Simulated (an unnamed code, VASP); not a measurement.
Ag: VASP beside the unnamed code

INCAR

```
ALGO = Normal
EDIFF = 1E-7
EDIFFG = -0.001
ENCUT = 500
GGA = PE
GGA_COMPAT = False
IBRION = 2
ISIF = 3
ISMEAR = -1
LASPH = True
LCHARG = False
LREAL = False
LWAVE = False
NELM = 120
NELMIN = 4
NSW = 80
PREC = Accurate
SIGMA = 0.15
```

KPOINTS

```
k-points
0
Gamma
  12 12 4
```

File POSCAR:

```
Ag
1.0
    2.9466034084      0.0000000000      0.0000000000
   -1.4733017042      2.5518334066      0.0000000000
    0.0000000000      0.0000000000     11.8728822093
Ag
5
Direct
    0.6666666667      0.3333333333      0.8003994741
    0.0000000000      0.0000000000      0.0000000000
    0.3333333333      0.6666666667      0.1996005259
    0.6666666667      0.3333333333      0.3997431236
    0.3333333333      0.6666666667      0.6002568764
```

Input for the unnamed code:

```yaml
crystal:
  lattice:
    - [2.9466034084, 0.0, 0.0]
    - [-1.4733017042, 2.5518334066, 0.0]
    - [0.0, 0.0, 11.8728822093]
  atoms:
    - { symbol: Ag, position: [0.6666666667, 0.3333333333, 0.8003994741] }
    - { symbol: Ag, position: [0.0, 0.0, 0.0] }
    - { symbol: Ag, position: [0.3333333333, 0.6666666667, 0.1996005259] }
    - { symbol: Ag, position: [0.6666666667, 0.3333333333, 0.3997431236] }
    - { symbol: Ag, position: [0.3333333333, 0.6666666667, 0.6002568764] }
basis:
  ecutwfc: 420
kpoints:
  mp_grid: { grid: [12, 12, 4] }
hamiltonian:
  xc: pbe
scf:
  occupations: { method: fermi_dirac, width: 0.15 }
output:
  forces: true
  stress: true
  eigenvalues: true
relax:
  adjacent_minimum: "off"
  f_tol: 0.001
  max_steps: 60
  cell: { stress_tol: 0.01 }
```

Alike in both runs: task relaxation of cell and atoms; functional PBE; k mesh 12 × 12 × 4; occupations fermi-dirac, width 0.15 eV; no spin polarisation.

|  | VASP | unnamed code |
| --- | --- | --- |
| version | VASP 6.6.1 | unnamed code |
| potentials or method | VASP PAW PBE potentials, release 64 (Ag) | scalar-relativistic, plane waves, PAW |
| plane-wave cutoff (eV) | 500 | 420 |
| valence electrons in the cell | 55 | 95 |

```tsv
	VASP	unnamed code	unnamed code less VASP
gap on the k mesh at the Fermi level, each at its own relaxed structure (eV)	none	none	-
relaxed volume (Å³/atom)	17.86	17.87	+0.015
relaxed length of the cell vector where the two differ most in proportion (Å)	11.918	11.922	+0.0039
```

A gap of «none» marks a metal or a gap that the smearing closes. VASP's potentials hold 55 valence electrons a cell and the unnamed code's 95, so a difference there can come from the potentials and not from the codes.

Run times:

|  | VASP | unnamed code |
| --- | --- | --- |
| wall time | not given | 73 s |
| run on | 1 core | 1 thread |
| processor | virtual AMD Turin | Intel Xeon at 2.7 GHz |
| launch command | `mpirun -np 1 vasp_std > vasp.out` | `dft run input.yaml --threads 1 --pin off --max-ram 2560MiB --backend cpu --events-out ev --progress --plain --runs-dir out` |

Each time is that of a single run on a host shared with other jobs, which can slow it. The unnamed code's time covers its whole relaxation, of 5 steps. The unnamed code was a development build.
